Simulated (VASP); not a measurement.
Hf31NO64 (a cell with a defect), 96 atoms in the cell. The cell holds a defect, 96 atoms: a = 10.323 Å, b = 10.425 Å, c = 10.705 Å, α = 90.00°, β = 99.66°, γ = 90.00°. 

```yaml
Program: VASP 6.6.1
Task: single point
Functional: HSE06
Potentials_or_basis: VASP PAW PBE potentials, release 64 (Hf_pv, O, N)
Cutoff: 520 eV
k_mesh: 1 × 1 × 1
Occupations: fermi-dirac, width 0.01 eV
Spin: no spin polarisation
Dipole_correction: no
Grid_for_exact_exchange_PRECFOCK: Fast
Charge: -1
Further_INCAR_settings: LREAL = Auto; ALGO = Normal; EDIFF = 1e-06; NBANDS = 404; NELECT = 700.0
Share_of_exact_exchange: 0.25
Screening_parameter: 0.2079 1/Å
```

Potentials or basis: VASP PAW PBE potentials, release 64 (Hf_pv, O, N).

The run is started by

```sh
$ cat potpaw_PBE.64/Hf_pv/POTCAR potpaw_PBE.64/O/POTCAR potpaw_PBE.64/N/POTCAR > POTCAR
$ cp INCAR.step1 INCAR
$ mpirun -np 8 vasp_gam > vasp.out
$ cp INCAR.step2 INCAR
$ mpirun -np 8 vasp_gam > vasp.out
```

Hardware: 8 MPI ranks on Intel(R) Xeon(R) Platinum 8375C CPU @ 2.90GHz (Ice Lake), with other jobs on the host.

Task: Estimate the wall time of this run.

Result: Wall time 23 min on 8 MPI ranks on Intel(R) Xeon(R) Platinum 8375C CPU @ 2.90GHz (Ice Lake), with other jobs on the host, peak memory 0.71 GiB a rank. Counts: k points 1.
